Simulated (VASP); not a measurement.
# Sb in VASP: single point with revPBE+D3(BJ)

Aim: the single point of Sb with revPBE+D3(BJ).

Everything below comes from runs of VASP 6.6.1. Logs are shortened: lines on timing, memory, paths and dates and some standing lists are left out, and cuts for length are marked.

## Step 1: The cell of the first run

The cell holds a slab with vacuum, 6 atoms: a = 7.125 Å, b = 7.125 Å, c = 22.730 Å, α = 90.00°, β = 90.00°, γ = 120.00°.

## Step 2: Single point, revPBE+D3(BJ)

The input, INCAR:

```
SYSTEM = Sb
PREC = Accurate ; ENCUT = 400
EDIFF = 1E-6 ; ISMEAR = 0
SIGMA = 0.04 ; LREAL = .False.
LASPH = .True. ; NELM = 120
ALGO = Normal ; ISIF = 2
LWAVE = .False. ; LCHARG = .False.
LDIPOL = .True. ; IDIPOL = 3
DIPOL = 0.5 0.5 0.631 ; GGA = RE
IVDW = 12 ; NBANDS = 24
GGA_COMPAT = .False. ; NELMDL = -8
```

The input, KPOINTS:

```
regular mesh
0
Gamma
  6 6 1
  0 0 0
```

The input, POSCAR:

```
Sb
1.0
    7.1245206884      0.0000000000      0.0000000000
   -3.5622603442      6.1700159059      0.0000000000
    0.0000000000      0.0000000000     22.7300000000
Sb
6
Direct
    0.6666670000      0.6666670000      0.5953169895
    0.3372313933      0.9954806978      0.5951449050
    1.0085460040      0.3356102139      0.5950956751
    0.3380728195      0.3292693554      0.6677224564
    1.0004072147      0.6649660104      0.6673501670
    0.6739599780      1.0035183927      0.6676974056
```

Potentials or basis: VASP PAW PBE potentials, release 64 (Sb).

Started as:

```sh
$ cat potpaw_PBE.64/Sb/POTCAR > POTCAR
$ mpirun -np 1 vasp_std > vasp.out
```

OUTCAR:

```text
SYSTEM = Sb
   PREC = Accurate
   ENCUT = 400
   EDIFF = 1E-6
   ISMEAR = 0
   LREAL = .False.
   LASPH = .True.
   NELM = 120
   ISIF = 2
   GGA = RE
   IVDW = 12
   NELMDL = -8
 IVDW          = 12

 ion  position               nearest neighbor table
   1  0.667  0.667  0.595-   4 2.89   6 2.89   5 2.89
   2  0.337  0.995  0.595-   6 2.89   5 2.89   4 2.89
   3  0.009  0.336  0.595-   5 2.89   4 2.89   6 2.89
   4  0.338  0.329  0.668-   1 2.89   3 2.89   2 2.89
   5  0.000  0.665  0.667-   3 2.89   2 2.89   1 2.89
   6  0.674  0.004  0.668-   2 2.89   1 2.89   3 2.89

  LATTYP: Found a hexagonal cell.
 ALAT       =     7.1245206884
 C/A-ratio  =     3.1903900619

  Lattice vectors:

 A1 = (   7.1245206884,   0.0000000000,   0.0000000000)
 A2 = (  -3.5622603442,   6.1700159059,   0.0000000000)
 A3 = (   0.0000000000,   0.0000000000,  22.7300000000)

Analysis of symmetry for initial positions (statically):
=====================================================================
 Subroutine PRICEL returns:
 Original cell was already a primitive cell.

 Routine SETGRP: Setting up the symmetry group for a
 hexagonal supercell.

 Subroutine GETGRP returns: Found  1 space group operations
 (whereof  1 operations were pure point group operations)
 out of a pool of 24 trial point group operations.

The static configuration has the point symmetry C_1 .

Analysis of symmetry for dynamics (positions and initial velocities):
=====================================================================
 Subroutine PRICEL returns:
 Original cell was already a primitive cell.

 Routine SETGRP: Setting up the symmetry group for a
 hexagonal supercell.

 Subroutine GETGRP returns: Found  1 space group operations
 (whereof  1 operations were pure point group operations)
 out of a pool of 24 trial point group operations.

The dynamic configuration has the point symmetry C_1 .

 Subroutine INISYM returns: Found  1 space group operations
 (whereof  1 operations are pure point group operations),
 and found     1 'primitive' translations

----------------------------------------------------------------------------------------

                                     Primitive cell

  volume of cell :     999.1746

  direct lattice vectors                    reciprocal lattice vectors
     7.124520688  0.000000000  0.000000000     0.140360319  0.081037068  0.000000000
    -3.562260344  6.170015906  0.000000000     0.000000000  0.162074136  0.000000000
     0.000000000  0.000000000 22.730000000     0.000000000  0.000000000  0.043994721

  length of vectors
     7.124520688  7.124520688 22.730000000     0.162074136  0.162074136  0.043994721

  position of ions in fractional coordinates (direct lattice)
     0.666667000  0.666667000  0.595316989
     0.337231393  0.995480698  0.595144905
     0.008546004  0.335610214  0.595095675
     0.338072819  0.329269355  0.667722456
     0.000407215  0.664966010  0.667350167
     0.673959978  0.003518393  0.667697406

  ion indices of the primitive-cell ions
   primitive index   ion index
                 1           1
                 2           2
                 3           3
                 4           4
                 5           5
                 6           6

----------------------------------------------------------------------------------------

 KPOINTS: regular mesh

Automatic generation of k-mesh.
 Grid dimensions read from file:
 generate k-points for:    6    6    1

 Generating k-lattice:

  Cartesian coordinates                     Fractional coordinates (reciprocal lattice)
     0.023393387  0.013506178  0.000000000     0.166666667  0.000000000  0.000000000
     0.000000000  0.027012356  0.000000000     0.000000000  0.166666667  0.000000000
     0.000000000  0.000000000  0.043994721     0.000000000  0.000000000  1.000000000

  Length of vectors
     0.027012356  0.027012356  0.043994721

  Shift w.r.t. Gamma in fractional coordinates (k-lattice)
     0.000000000  0.000000000  0.000000000

 Subroutine IBZKPT returns following result:
 ===========================================

 Found     20 irreducible k-points:

 Following reciprocal coordinates:
            Coordinates               Weight
  0.000000  0.000000  0.000000      1.000000
  0.166667 -0.000000  0.000000      2.000000
  0.000000  0.166667  0.000000      2.000000
 -0.166667  0.166667  0.000000      2.000000
  0.333333 -0.000000  0.000000      2.000000
  0.000000  0.333333  0.000000      2.000000
[... 12 lines left out ...]
  0.500000 -0.166667  0.000000      2.000000
  0.333333  0.333333  0.000000      2.000000
   k-points           NKPTS =     20   k-points in BZ     NKDIM =     20   number of bands    NBANDS=     24
   number of dos      NEDOS =    301   number of ions     NIONS =      6
   total plane-waves  NPLWV = 345600
   dimension x,y,z NGX =    48 NGY =   48 NGZ =  150
   dimension x,y,z NGXF=    96 NGYF=   96 NGZF=  300
   ions per type =               6
   NGX,Y,Z   is equivalent  to a cutoff of  11.20, 11.20, 10.97 a.u.
   NGXF,Y,Z  is equivalent  to a cutoff of  22.40, 22.40, 21.94 a.u.
 SYSTEM =  Sb
   PREC   = accura    normal or accurate (medium, high low for compatibility)
   ISTART =      0    job   : 0-new  1-cont  2-samecut
   ICHARG =      2    charge: 1-file 2-atom 10-const
   ISPIN  =      1    spin polarized calculation?
   LNONCOLLINEAR =      F non collinear calculations
   LSORBIT =      F    spin-orbit coupling
   LASPH  =      T    aspherical Exc in radial PAW
   ENCUT  =  400.0 eV  29.40 Ry    5.42 a.u.  11.62 11.62 37.07*2*pi/ulx,y,z
   NELM   =    120;   NELMIN=  2; NELMDL= -8     # of ELM steps
   EDIFF  = 0.1E-05   stopping-criterion for ELM
   LREAL  =      F    real-space projection
   EDIFFG = 0.1E-04   stopping-criterion for IOM
   NSW    =      0    number of steps for IOM
   IBRION =     -1    ionic relax: 0-MD 1-quasi-New 2-CG
   NFREE  =      0    steps in history (QN), initial steepest desc. (CG)
   ISIF   =      2    stress and relaxation
   ISYM   =      2    0-nonsym 1-usesym 2-fastsym
   POTIM  = 0.5000    time-step for ionic-motion
   TEBEG  =    0.0;   TEEND  =   0.0 temperature during run
   PSTRESS=    0.0 pullay stress
   NELECT =      30.0000    total number of electrons
   NUPDOWN=      -1.0000    fix difference up-down
   EMIN   =  10.00;   EMAX   =-10.00  energy-range for DOS
   EFERMI =   0.00;   METHOD = LEGACY
   ISMEAR =     0;   SIGMA  =   0.04  broadening in eV -4-tet -1-fermi 0-gaus
   EFERMI_NEDOS =   21; number of points for ismear=-14 and -15
   IALGO  =     38    algorithm
   IMIX   =      4    mixing-type and parameters
     AMIX     =   0.40;   BMIX     =  1.00
     AMIX_MAG =   1.60;   BMIX_MAG =  1.00
  volume/ion in A,a.u.               =     166.53      1123.79
  Fermi-wavevector in a.u.,A,eV,Ry     =   0.508825  0.961539  3.522582  0.258903
  Thomas-Fermi vector in A             =   1.521031
   LORBIT       =      0    0 simple, 1 ext, 2 COOP (PROOUT), +10 PAW based schemes
   GGA     = RE    functional components
   LHFCALC =     F    Hartree Fock is set to
   AEXX    =    0.0000 exact exchange contribution
   IVDW    =    12    specifies the selected vdW correction
   LEPSILON=     F    determine dielectric tensor
   LRPA    =     F    only Hartree local field effects (RPA)
 non-spin polarized calculation
 Gauss-broadening in eV      SIGMA  =   0.04
  energy-cutoff  :      400.00
  volume of cell :      999.17
 maximum number of plane-waves:     18196
 NGX is ok and might be reduce to    48

 dipolmoment           0.000000      0.000000     -0.000003 electrons x Angstroem

 number of electron      30.0000001 magnetization

 dipolmoment           0.000000      0.000000      0.000006 electrons x Angstroem

 Free energy of the ion-electron system (eV)
  ---------------------------------------------------
  ext. energy  EPLUGINS =         0.00000000
  ---------------------------------------------------
  free energy    TOTEN  =       -22.90596116 eV

  energy without entropy =      -22.90596116  energy(sigma->0) =      -22.90596116

 E-fermi :  -2.4464     XC(G=0):  -2.3684

 val. band max:       -2.6661301009   @ k =   0.0000   0.0000   0.0000
 cond. band min:      -1.3689392006   @ k =   0.3333   0.3333   0.0000
 fundamental gap:      1.2971909003
 Fermi energy:        -2.4464019373

 k-point     1 :       0.0000    0.0000    0.0000
  band No.  band energies     occupation
      1     -13.9344      2.00000
      2     -11.1382      2.00000
      3     -11.1363      2.00000
      4     -11.1262      2.00000
      5     -11.1245      2.00000
      6      -8.9617      2.00000
[... 16 lines left out ...]
     23       0.9302      0.00000
     24       0.9379      0.00000

 k-point     2 :       0.1667   -0.0000    0.0000
  band No.  band energies     occupation
      1     -13.8361      2.00000
      2     -11.7739      2.00000
      3     -11.6147      2.00000
      4     -10.6875      2.00000
      5     -10.5046      2.00000
      6      -8.9586      2.00000
[... 16 lines left out ...]
     23       0.7527      0.00000
     24       1.1720      0.00000

 k-point     3 :       0.0000    0.1667    0.0000
  band No.  band energies     occupation
      1     -13.8361      2.00000
      2     -11.7739      2.00000
      3     -11.6146      2.00000
      4     -10.6876      2.00000
      5     -10.5046      2.00000
      6      -8.9586      2.00000
[... 16 lines left out ...]
     23       0.7530      0.00000
     24       1.1720      0.00000
[... 406 lines left out ...]
 k-point    19 :       0.5000   -0.1667    0.0000
  band No.  band energies     occupation
      1     -13.2628      2.00000
      2     -12.7259      2.00000
      3     -12.2819      2.00000
      4     -10.1206      2.00000
      5      -9.6056      2.00000
      6      -9.1546      2.00000
[... 16 lines left out ...]
     23       0.7998      0.00000
     24       0.9130      0.00000

 k-point    20 :       0.3333    0.3333    0.0000
  band No.  band energies     occupation
      1     -12.8231      2.00000
      2     -12.8177      2.00000
      3     -12.8121      2.00000
      4      -9.5503      2.00000
      5      -9.5476      2.00000
      6      -9.5450      2.00000
[... 16 lines left out ...]
     23       0.9048      0.00000
     24       0.9086      0.00000

------------------------ aborting loop because EDIFF is reached ----------------------------------------

 vacuum level on the upper side and lower side of the slab       (xc-potential included)        -0.006        -0.005

 Edisp (eV)   -2.69143

 E8    (eV) :    -2.0070

  FORCE on cell =-STRESS in cart. coord.  units (eV):
  Direction    XX          YY          ZZ          XY          YZ          ZX
  --------------------------------------------------------------------------------------
  -------------------------------------------------------------------------------------
  Total      -1.50964    -1.50961     0.17723    -0.00017     0.00037     0.00076
  in kB      -2.42071    -2.42065     0.28419    -0.00028     0.00059     0.00121
  external pressure =       -1.52 kB  Pullay stress =        0.00 kB

 VOLUME and BASIS-vectors are now :
 -----------------------------------------------------------------------------
  energy-cutoff  :      400.00
  volume of cell :      999.17
      direct lattice vectors                 reciprocal lattice vectors
     7.124520688  0.000000000  0.000000000     0.140360319  0.081037068  0.000000000
    -3.562260344  6.170015906  0.000000000     0.000000000  0.162074136  0.000000000
     0.000000000  0.000000000 22.730000000     0.000000000  0.000000000  0.043994721

 POSITION                                       TOTAL-FORCE (eV/Angst)
 -----------------------------------------------------------------------------------
      2.37484      4.11335     13.53156         0.077875     -0.008340     -0.044845
     -1.14355      6.14213     13.52764        -0.031321      0.065477     -0.039160
     -1.13464      2.07072     13.52652        -0.047085     -0.057303     -0.036989
      1.23566      2.03160     15.17733        -0.034379      0.031445      0.038046
     -2.36588      4.10285     15.16887         0.044081      0.014283      0.044834
      4.78911      0.02171     15.17676        -0.009171     -0.045563      0.038114
 -----------------------------------------------------------------------------------
    total drift:                               -0.000113      0.000032      0.000160

  FREE ENERGIE OF THE ION-ELECTRON SYSTEM (eV)
  ---------------------------------------------------
  free  energy   TOTEN  =       -25.5973934399 eV

  energy  without entropy=      -25.5973934399  energy(sigma->0) =      -25.59739344

 vacuum level on the upper side and lower side of the slab         2.055         2.055
```

Run time: 15 min. Hardware: 1 thread of Oxide Virtual Turin-like, shared host; peak memory 0.73 GiB.

Results:

- Free energy: -25.5974 eV
- Largest force: 0.090 eV/Å
- Band gap on the k mesh: 1.30 eV
- Dispersion energy per atom: -0.449 eV

Forces on the atoms (eV/Å):
```
Sb   0.078 -0.008 -0.045
Sb  -0.031  0.065 -0.039
Sb  -0.047 -0.057 -0.037
Sb  -0.034  0.031  0.038
Sb   0.044  0.014  0.045
Sb  -0.009 -0.046  0.038
```

Levels at points of the mesh, in eV from the valence-band top:
```tsv
k point	band 11	band 12	band 13	band 14	band 15	band 16	band 17	band 18	band 19	band 20
(0.00, 0.00, 0.00)	-1.79	-1.79	-0.60	0.00	0.00	1.53	1.53	1.61	2.79	2.79
(0.50, 0.00, 0.00)	-1.84	-1.55	-1.47	-0.53	-0.53	1.65	2.21	2.21	2.46	2.75
(0.00, 0.50, 0.00)	-1.83	-1.55	-1.46	-0.54	-0.52	1.65	2.21	2.21	2.46	2.74
(0.50, 0.50, 0.00)	-1.84	-1.55	-1.47	-0.54	-0.53	1.65	2.21	2.21	2.46	2.75
```

Caveat: the PAW data sets were made with another functional, which shifts forces and pressure a little; spin-orbit coupling is left out, which moves the levels of the heavy elements.
